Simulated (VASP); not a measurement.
The system is WS2, a slab with vacuum.

```xyz
3
Lattice="3.2757 0.0000 0.0000 -1.6379 2.7542 0.0000 0.0000 0.0000 30.8326" Properties=species:S:1:pos:R:3 pbc="T T T"
W     0.0000    1.8304    9.0000
S     1.6379    0.9209   10.5435
S     1.6379    0.9209    7.4565
```

This cell differs from its parent crystal: uniaxial x strain +3.0%.

Base run:

* Program: VASP 6.6.1
* Functional: r2SCAN
* Potentials or basis: VASP PAW PBE potentials, release 64 (W_sv, S)
* Cutoff: 520 eV
* k mesh: 12 × 12 × 1
* Occupations: gaussian, width 0.01 eV
* Spin: no spin polarisation

Its results: band gap on the k mesh 1.53 eV (least direct gap 1.73 eV); largest force 0.020 eV/Å.

Q: The run is repeated on the same cell with these changes: functional from r2SCAN to HSE06; k mesh from 12 × 12 × 1 to 6 × 6 × 1. What comes out?

A: Band gap on the k mesh 1.92 eV (least direct gap 2.07 eV); largest force 0.246 eV/Å.

Several settings changed at once.

Caveats: the PAW data sets were made with another functional, which shifts forces and pressure a little; spin-orbit coupling is left out, which moves the levels of the heavy elements.

A k mesh can miss the band edges.

Wall time of the runs with 3 atoms in the input: r2SCAN single point, 51 min on one MPI rank of virtual AMD Turin; HSE06 single point, 74 min on one MPI rank of Intel Xeon 6975P-C (Granite Rapids). Launch command: `mpirun -np 1 vasp_std > vasp.out`. The times give a sense of scale, and aren't a controlled comparison. The hosts were shared with other jobs, which can slow a run.
